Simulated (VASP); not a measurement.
# FeB2 (P6/mmm) in VASP: elastic constants with LDA

Aim: the elastic constants of FeB2 with LDA.

Program: VASP 6.6.1. These are calculated values, not measurements. Logs are shortened: lines on timing, memory, paths and dates and some standing lists are left out, and cuts for length are marked.

**1. The cell of the first run**

The structure is hexagonal, space group P6/mmm (No. 191). Conventional cell: a = 3.029 Å, b = 3.029 Å, c = 2.553 Å, α = 90.00°, β = 90.00°, γ = 120.00°. Within 2.9 Å of Fe (site symmetry 6/mmm) lie 12 B at 2.16 Å and 2 Fe at 2.55 Å. Within 2.3 Å of B (site symmetry -6m2) lie 3 B at 1.75 Å and 6 Fe at 2.16 Å.

**2. Elastic constants, LDA**

Input file INCAR:

```
  PREC = Accurate
  ENCUT = 600
  EDIFF = 1E-8
  ISMEAR = 0
  SIGMA = 0.2
  LREAL = False
  LASPH = True
  NELM = 100
  ALGO = Normal
  ISIF = 3
  LWAVE = False
  LCHARG = False
  GGA = CA
  IBRION = 6
  NFREE = 2
  POTIM = 0.015
  NSW = 1
```

Input file KPOINTS:

```
regular mesh
0
Gamma
  18 18 16
```

Input file POSCAR:

```
FeB2
1.0
    3.0285529700      0.0000000000      0.0000000000
   -1.5142764850      2.6228038087      0.0000000000
    0.0000000000      0.0000000000      2.5531647469
Fe B
1 2
Direct
    0.0000000000      0.0000000000      0.0000000000
    0.3333333333      0.6666666667      0.5000000000
    0.6666666667      0.3333333333      0.5000000000
```

Potentials or basis: VASP PAW LDA potentials, release 64 (Fe, B).

Command:

```bash
$ cat potpaw_LDA.64/Fe/POTCAR potpaw_LDA.64/B/POTCAR > POTCAR
$ mpirun -np 1 vasp_std > vasp.out
```

OUTCAR:

```text
PREC = Accurate
   ENCUT = 600
   EDIFF = 1E-8
   ISMEAR = 0
   LREAL = False
   LASPH = True
   NELM = 100
   ISIF = 3
   GGA = CA
   IBRION = 6
   NFREE = 2
   POTIM = 0.015
   NSW = 1

 ion  position               nearest neighbor table
   1  0.000  0.000  0.000-   2 2.16   3 2.16   2 2.16   3 2.16   2 2.16   2 2.16   3 2.16   3 2.16
                             3 2.16   3 2.16   2 2.16   2 2.16
   2  0.333  0.667  0.500-   3 1.75   3 1.75   3 1.75   1 2.16   1 2.16   1 2.16   1 2.16   1 2.16
                             1 2.16
   3  0.667  0.333  0.500-   2 1.75   2 1.75   2 1.75   1 2.16   1 2.16   1 2.16   1 2.16   1 2.16
                             1 2.16

  LATTYP: Found a hexagonal cell.
 ALAT       =     3.0285529700
 C/A-ratio  =     0.8430312338

  Lattice vectors:

 A1 = (   3.0285529700,   0.0000000000,   0.0000000000)
 A2 = (  -1.5142764850,   2.6228038087,   0.0000000000)
 A3 = (   0.0000000000,   0.0000000000,   2.5531647469)

Analysis of symmetry for initial positions (statically):
=====================================================================
 Subroutine PRICEL returns:
 Original cell was already a primitive cell.

 Routine SETGRP: Setting up the symmetry group for a
 hexagonal supercell.

 Subroutine GETGRP returns: Found 24 space group operations
 (whereof 24 operations were pure point group operations)
 out of a pool of 24 trial point group operations.

The static configuration has the point symmetry D_6h.

Analysis of symmetry for dynamics (positions and initial velocities):
=====================================================================
 Subroutine PRICEL returns:
 Original cell was already a primitive cell.

 Routine SETGRP: Setting up the symmetry group for a
 hexagonal supercell.

 Subroutine GETGRP returns: Found 24 space group operations
 (whereof 24 operations were pure point group operations)
 out of a pool of 24 trial point group operations.

The dynamic configuration has the point symmetry D_6h.

 Subroutine INISYM returns: Found 24 space group operations
 (whereof 24 operations are pure point group operations),
 and found     1 'primitive' translations

----------------------------------------------------------------------------------------

                                     Primitive cell

  volume of cell :      20.2806

  direct lattice vectors                    reciprocal lattice vectors
     3.028552970  0.000000000  0.000000000     0.330190692  0.190635685  0.000000000
    -1.514276485  2.622803809  0.000000000     0.000000000  0.381271369  0.000000000
     0.000000000  0.000000000  2.553164747     0.000000000  0.000000000  0.391670769

  length of vectors
     3.028552970  3.028552970  2.553164747     0.381271369  0.381271369  0.391670769

  position of ions in fractional coordinates (direct lattice)
     0.000000000  0.000000000  0.000000000
     0.333333333  0.666666667  0.500000000
     0.666666667  0.333333333  0.500000000

  ion indices of the primitive-cell ions
   primitive index   ion index
                 1           1
                 2           2
                 3           3

----------------------------------------------------------------------------------------

 KPOINTS: regular mesh

Automatic generation of k-mesh.
 Grid dimensions read from file:
 generate k-points for:   18   18   16

 Generating k-lattice:

  Cartesian coordinates                     Fractional coordinates (reciprocal lattice)
     0.018343927  0.010590871  0.000000000     0.055555556 -0.000000000  0.000000000
     0.000000000  0.021181743  0.000000000     0.000000000  0.055555556  0.000000000
     0.000000000  0.000000000  0.024479423     0.000000000  0.000000000  0.062500000

  Length of vectors
     0.021181743  0.021181743  0.024479423

  Shift w.r.t. Gamma in fractional coordinates (k-lattice)
[... 71 lines left out ...]
     AMIX     =   0.40;   BMIX     =  1.00
     AMIX_MAG =   1.60;   BMIX_MAG =  1.00
  volume/ion in A,a.u.               =       6.76        45.62
  Fermi-wavevector in a.u.,A,eV,Ry     =   1.446852  2.734155 28.482190  2.093382
  Thomas-Fermi vector in A             =   2.564874
   LORBIT       =      0    0 simple, 1 ext, 2 COOP (PROOUT), +10 PAW based schemes
   GGA     = CA    functional components
   LHFCALC =     F    Hartree Fock is set to
   AEXX    =    0.0000 exact exchange contribution
   IVDW    =     0    specifies the selected vdW correction
   LEPSILON=     F    determine dielectric tensor
   LRPA    =     F    only Hartree local field effects (RPA)
 finite differences with symmetry
 non-spin polarized calculation
 Gauss-broadening in eV      SIGMA  =   0.20
  energy-cutoff  :      600.00
  volume of cell :       20.28
 maximum number of plane-waves:       702
   NGX = 13   NGY = 13   NGZ = 11

--------------------------------------- Ionic step        1  -------------------------------------------

 number of electron      13.9999998 magnetization

 Free energy of the ion-electron system (eV)
  ---------------------------------------------------
  ext. energy  EPLUGINS =         0.00000000
  ---------------------------------------------------
  free energy    TOTEN  =       -24.69645869 eV

  energy without entropy =      -24.65448986  energy(sigma->0) =      -24.67547428

------------------------ aborting loop because EDIFF is reached ----------------------------------------

  FORCE on cell =-STRESS in cart. coord.  units (eV):
  Direction    XX          YY          ZZ          XY          YZ          ZX
  --------------------------------------------------------------------------------------
  -------------------------------------------------------------------------------------
  Total        0.4521590      0.4521590      0.4475501      0.0000000      0.0000000      0.0000000
  in kB       35.7208606     35.7208606     35.3567541      0.0000000      0.0000000      0.0000000
  external PRESSURE =      35.5994918 kB  Pullay stress =       0.0000000 kB
[... 92 lines left out ...]
  FREE ENERGIE OF THE ION-ELECTRON SYSTEM (eV)
  ---------------------------------------------------
  free  energy   TOTEN  =       -24.6802101224 eV

  energy  without entropy=      -24.6378323098  energy(sigma->0) =      -24.65902122

[... ionic steps 4 to 18 ...]

--------------------------------------- Ionic step       19  -------------------------------------------

 number of electron      13.9999998 magnetization

------------------------ aborting loop because EDIFF is reached ----------------------------------------
[... 69 lines left out ...]
--------------------------------------- Ionic step       21  -------------------------------------------

 number of electron      13.9999998 magnetization

 Free energy of the ion-electron system (eV)
  ---------------------------------------------------
  ext. energy  EPLUGINS =         0.00000000
  ---------------------------------------------------
  free energy    TOTEN  =       -24.69567097 eV

  energy without entropy =      -24.65371672  energy(sigma->0) =      -24.67469385

 E-fermi :   9.7338     XC(G=0): -13.8490

 val. band max:        9.7327583751   @ k =  -0.1111   0.5000   0.1875
 cond. band min:       9.7406753043   @ k =   0.1667   0.0556   0.3125
 fundamental gap:      0.0079169292
 Fermi energy:         9.7337809075

 k-point     1 :       0.0000    0.0000    0.0000
  band No.  band energies     occupation
      1      -6.1569      2.00000
      2       4.1890      2.00000
      3       4.1890      2.00000
      4       5.7261      2.00000
      5       8.6894      2.00000
      6       8.6894      2.00000
      7      10.0021      0.05782
      8      12.4057      0.00000
      9      12.4057      0.00000
     10      13.1853      0.00000
     11      13.1853      0.00000
[... 309 lines left out ...]
 k-point    24 :       0.3889    0.1111    0.0000
  band No.  band energies     occupation
      1      -2.6025      2.00000
      2      -0.9474      2.00000
      3       3.0763      2.00000
      4       6.2245      2.00000
      5       6.8499      2.00000
      6       8.3276      2.00000
      7       8.6075      2.00000
      8       8.8506      2.00000
      9      15.3340      0.00000
     10      16.5293      0.00000
     11      16.6428      0.00000

 [... further k-points ...]

------------------------ aborting loop because EDIFF is reached ----------------------------------------

  FORCE on cell =-STRESS in cart. coord.  units (eV):
  Direction    XX          YY          ZZ          XY          YZ          ZX
  --------------------------------------------------------------------------------------
  -------------------------------------------------------------------------------------
  Total        0.4551960      0.4551960      0.4483674      0.0000000      0.0000000      0.0000000
  in kB       35.9607849     35.9607849     35.4213208      0.0000000      0.0000000      0.0000000
  external PRESSURE =      35.7809635 kB  Pullay stress =       0.0000000 kB
[... 18 lines left out ...]
  FREE ENERGIE OF THE ION-ELECTRON SYSTEM (eV)
  ---------------------------------------------------
  free  energy   TOTEN  =       -24.6956709700 eV

  energy  without entropy=      -24.6537167209  energy(sigma->0) =      -24.67469385

 INTERNAL STRAIN TENSORS FROM STRAINED CELLS
 ============================================

 INTERNAL STRAIN TENSOR FOR ION    1 for displacements in x,y,z  (eV/Angst):
          X           Y           Z          XY          YZ          ZX
  --------------------------------------------------------------------------------
  x     0.00000     0.00000     0.00000     0.00000     0.00000     0.00000
  y     0.00000     0.00000     0.00000    -0.00000     0.00000     0.00000
  z     0.00000     0.00000     0.00000     0.00000     0.00000     0.00000

 INTERNAL STRAIN TENSORS FROM DISPLACED ATOMS
 ============================================

 INTERNAL STRAIN TENSOR FOR ION    1 for displacements in x,y,z  (eV/Angst):
          X           Y           Z          XY          YZ          ZX
  --------------------------------------------------------------------------------
  x     0.00000     0.00000     0.00000     0.00000     0.00000     0.00000
  y     0.00000     0.00000     0.00000     0.00000     0.00000     0.00000
  z     0.00000     0.00000     0.00000     0.00000     0.00000     0.00000

 INTERNAL STRAIN TENSOR FOR ION    3 for displacements in x,y,z  (eV/Angst):
          X           Y           Z          XY          YZ          ZX
  --------------------------------------------------------------------------------
  x     0.00000     0.00000     0.00000     0.65294     0.00000     0.00000
  y     0.65294    -0.65294     0.00000     0.00000     0.00000     0.00000
  z     0.00000     0.00000     0.00000    -0.00000     0.00000     0.00000

 Eigenvectors and eigenvalues of the dynamical matrix
 ----------------------------------------------------

   1 f  =   23.662118 THz   148.673471 2PiTHz  789.283294 cm-1    97.858612 meV
             X         Y         Z           dx          dy          dz
      0.000000  0.000000  0.000000    -0.000000   -0.000000    0.000000
     -0.000000  1.748536  1.276582     0.707107    0.000002   -0.000000
      1.514276  0.874268  1.276582    -0.707107   -0.000002   -0.000000
[... 43 lines left out ...]
   9 f/i=    0.004201 THz     0.026398 2PiTHz    0.140142 cm-1     0.017375 meV
             X         Y         Z           dx          dy          dz
      0.000000  0.000000  0.000000     0.000000    0.000000   -0.849304
     -0.000000  1.748536  1.276582     0.000000    0.000000   -0.373284
      1.514276  0.874268  1.276582     0.000000    0.000000   -0.373284

--------------------------------------------------------------------------------------------------------

 ELASTIC MODULI CONTR FROM IONIC RELAXATION (kBar)
 Direction    XX          YY          ZZ          XY          YZ          ZX
 --------------------------------------------------------------------------------
 XX          -2.7198      2.7198      0.0000      0.0000      0.0000      0.0000
 YY           2.7198     -2.7198      0.0000     -0.0000      0.0000      0.0000
 ZZ           0.0000      0.0000      0.0000      0.0000      0.0000      0.0000
 XY           0.0000     -0.0000      0.0000     -2.7198      0.0000      0.0000
 YZ           0.0000      0.0000      0.0000      0.0000      0.0000      0.0000
 ZX           0.0000      0.0000      0.0000      0.0000      0.0000      0.0000
 --------------------------------------------------------------------------------

 TOTAL ELASTIC MODULI (kBar)
 Direction    XX          YY          ZZ          XY          YZ          ZX
 --------------------------------------------------------------------------------
 XX        6420.3213   2539.5210   2675.7667      0.0000      0.0000      0.0000
 YY        2539.5210   6420.3213   2675.7667     -0.0000     -0.0000      0.0000
 ZZ        2675.7667   2675.7667   3854.7409      0.0000      0.0000      0.0000
 XY           0.0000     -0.0000      0.0000   1940.4002      0.0000      0.0000
 YZ          -0.0000     -0.0000      0.0000      0.0000   1622.5529      0.0000
 ZX           0.0000      0.0000      0.0000      0.0000      0.0000   1622.5500
 --------------------------------------------------------------------------------
```

It took 67 min on 1 thread of Oxide Virtual Turin-like, shared host; peak memory 0.82 GiB.

What came out:

| Item | Value |
| --- | --- |
| Voigt bulk modulus | 364 GPa |
| Highest phonon frequency at Γ | 789 cm⁻¹ |

Phonon frequencies in cm⁻¹ (negative: imaginary):
```
              q point                    frequencies
(0.000, 0.000, 0.000)  0 0 0 297 404 404 537 789 789
```

Elastic tensor in Voigt notation (GPa, in the Cartesian axes of the cell as first typed):
```
646 258 271   0   0   0
258 646 271   0   0   0
271 271 389   0   0   0
  0   0   0 162   0   0
  0   0   0   0 162   0
  0   0   0   0   0 194
```

Clamped-ion elastic tensor (GPa):
```
646 257 271   0   0   0
257 646 271   0   0   0
271 271 389   0   0   0
  0   0   0 162   0   0
  0   0   0   0 162   0
  0   0   0   0   0 194
```

Pressure term: the cell is under a pressure of 3.6 GPa, the mean of the first three numbers on the first "in kB" line of OUTCAR. By the convention of its IBRION = 6 tables, VASP leaves the pressure out of the nine constants of the upper-left block (C11, C12, …, C33). The slopes of stress against strain, which give the moduli and decide stability, include it. So 3.6 GPa was added to those nine, and the others, such as C44, are unchanged. That makes C11 646 GPa in place of 642, and the Voigt bulk modulus 364 GPa in place of 361. The table in the OUTCAR excerpt is as VASP printed it.

Caveat: the cell is under stress, which shifts elastic constants; the run has no spin polarisation. Spin polarisation is off, so any magnetic state and its effect on volume and gap are missing.
